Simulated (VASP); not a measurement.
Te2Mo, 3 atoms in the cell. The cell holds a slab with vacuum, 3 atoms: a = 3.588 Å, b = 3.588 Å, c = 19.948 Å, α = 90.00°, β = 90.00°, γ = 120.00°. 

* Program: VASP 6.6.1
* Task: single point
* Functional: PBE
* Potentials or basis: VASP PAW PBE potentials, release 64 (Te, Mo_sv)
* Cutoff: 520 eV
* k mesh: 12 × 12 × 2
* Occupations: gaussian, width 0.05 eV
* Spin: no spin polarisation
* Dipole correction: no
* Further INCAR settings: ALGO = Normal; EDIFF = 1e-06; NBANDS = 20

Potentials or basis: VASP PAW PBE potentials, release 64 (Te, Mo_sv).

The run is started by

```bash
$ cat potpaw_PBE.64/Te/POTCAR potpaw_PBE.64/Mo_sv/POTCAR > POTCAR
$ mpirun -np 1 vasp_std > vasp.out
```

Hardware: 1 thread of Oxide Virtual Turin-like Processor (shared host).

Task: How long does it take, and how much memory?

Result: Wall time 6.9 min on 1 thread of Oxide Virtual Turin-like Processor, with other jobs on the host, peak memory 0.39 GiB. Counts: scf iterations 22, k points 38.
